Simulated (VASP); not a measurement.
Crystal: RbTl2N.

```
CELL_PARAMETERS angstrom
4.29509 0.00000 0.00000
0.00000 4.29509 0.00000
0.00000 0.00000 6.18885
ATOMIC_POSITIONS crystal
Rb 0.50000 0.50000 0.50000
Tl 0.50000 0.50000 0.00000
Tl 0.00000 0.00000 0.50000
N 0.00000 0.00000 0.00000
```

The cell was generated, and may not be a known phase.

```yaml
Program: VASP 6.6.1
Task: relaxation of cell and atoms
Functional: PBE
Potentials_or_basis: VASP PAW PBE potentials, release 64 (Rb_sv, Tl_d, N)
Cutoff: 600 eV
k_mesh: 3 × 3 × 3
Occupations: gaussian, width 0.15 eV
Spin: no spin polarisation
```

At the start: pressure 3.5 GPa; volume 28.54 Å³/atom.

Question: How do energy, volume and symmetry change on relaxing?

Answer: Over 4 steps the energy falls by 58.3 meV/atom and the volume is 33.12 Å³/atom (+16.1 %); space group P4/mmm (No. 123, to 0.1 Å) before and after.

Step by step:
```csv
step,energy change (eV),largest force (eV/Å),pressure (GPa),volume (Å³)
1,0.0000,0.0000,3.46,114.17
2,-0.1965,0.0000,1.07,124.61
3,-0.2304,0.0000,0.21,130.44
4,-0.2331,0.0000,-0.04,132.50
```

Final structure:
```xyz
4
Lattice="4.6123 0.0000 0.0000 0.0000 4.6123 0.0000 0.0000 0.0000 6.2284" Properties=species:S:1:pos:R:3 pbc="T T T"
Rb    2.3061    2.3061    3.1142
Tl    2.3061    2.3061    0.0000
Tl    0.0000    0.0000    3.1142
N     0.0000    0.0000    0.0000
```

Caveat: the k points lie up to 0.45 Å⁻¹ apart in the final cell; the volume moved by over 15 % at a fixed basis, so the end points are rough.

Time and hardware: the PBE cell relaxation behind this (4 atoms in its input) took 73 s of wall time on one MPI rank of Intel Xeon 8481C. The command was `mpirun -np 1 vasp_std > vasp.out`. The host was shared with other jobs, which can slow a run.
